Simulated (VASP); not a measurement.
Wanted: the native input for a VASP 6.6.1 run.

```
Task                   : single point
Functional             : PBEsol
Potentials or basis    : VASP PAW PBE potentials, release 64 (Al, Co)
Cutoff                 : 520 eV
k mesh                 : 24 × 24 × 24
Occupations            : gaussian, width 0.15 eV
Spin                   : no spin polarisation
Dipole correction      : no
Further INCAR settings : ALGO = Fast; EDIFF = 1e-06; NBANDS = 13
```

The structure of AlCo lies in POSCAR:

```
AlCo
1.0
    2.9797109466      0.0000000000      0.0000000000
    0.0000000000      2.9797109466      0.0000000000
    0.0000000000      0.0000000000      2.5327543046
Al Co
1 1
Direct
    0.0000000000      0.0000000000      0.0000000000
    0.5000000000      0.5000000000      0.5000000000
```

This cell differs from its parent crystal: ratio of the length along z to the lengths across it x 0.85, volume and fractional coordinates fixed.

One way to write it, as run:

INCAR

```
SYSTEM = AlCo
  PREC = Accurate
  ENCUT = 520
  EDIFF = 1E-6
  ISMEAR = 0
  SIGMA = 0.15
  LREAL = .False.
  LASPH = .True.
  NELM = 100
  ALGO = Fast
  ISIF = 2
  LWAVE = .False.
  LCHARG = .False.
  GGA = PS
  NBANDS = 13
```

KPOINTS

```
Automatic mesh
0
Gamma
  24 24 24
  0 0 0
```

Potentials or basis: VASP PAW PBE potentials, release 64 (Al, Co).

Launch:

```sh
$ cat potpaw_PBE.64/Al/POTCAR potpaw_PBE.64/Co/POTCAR > POTCAR
$ mpirun -np 1 vasp_std > vasp.out
```

Results of the run:

```
Pressure               : 3.7 GPa
Band gap on the k mesh : zero (bands 6 and 7 overlap by 2.86 eV)
```

Caveat: the cell stands under pressure; the PAW data sets were made with another functional, which shifts forces and pressure a little; the run has no spin polarisation.

It took 94 s on 1 thread of Intel(R) Xeon(R) 6975P-C (Granite Rapids) (shared host), peak memory 0.46 GiB.
